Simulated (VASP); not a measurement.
The system is N.

```xyz
4
Lattice="3.5793 0.0000 0.0000 -1.7896 3.0997 0.0000 0.0000 0.0000 7.6410" Properties=species:S:1:pos:R:3 pbc="T T T"
N     0.0000    2.0665    2.4572
N     0.0000    2.0665    1.3633
N     1.7896    1.0332    6.2777
N     1.7896    1.0332    5.1838
```

Program: VASP 6.6.1. Alike in all runs: task single point; no spin polarisation; cell as given; cutoff (eV) 520; smearing gaussian 0.01 eV.

Task: Order these runs on this cell by their band gap on the k mesh, lowest first.
A. level r2SCAN; potentials or basis VASP PAW PBE potentials, release 64 (N); k mesh 12 × 12 × 4
B. level PBE; potentials or basis VASP PAW PBE potentials, release 64 (N); k mesh 6 × 6 × 2
C. level LDA; potentials or basis VASP PAW LDA potentials, release 64 (N); k mesh 12 × 12 × 4

Result: C (6.84 eV), B (7.03 eV), A (7.70 eV).

Caveats: the standard files for N, O and F lose accuracy on very short bonds; forces of over 1 eV/Å act on the atoms, so gaps and moduli don't describe the material at rest (at least some runs).

A k mesh can miss the band edges.

Wall times with 4 atoms in the input: PBE single point, 10 s; LDA single point, 32 s; r2SCAN single point, 2.2 min. They ran on one MPI rank of Intel Xeon 6975P-C (Granite Rapids). Launch command: `mpirun -np 1 vasp_std > vasp.out`. The times give a sense of scale, and aren't a controlled comparison. The hosts were shared, so the times are rough.
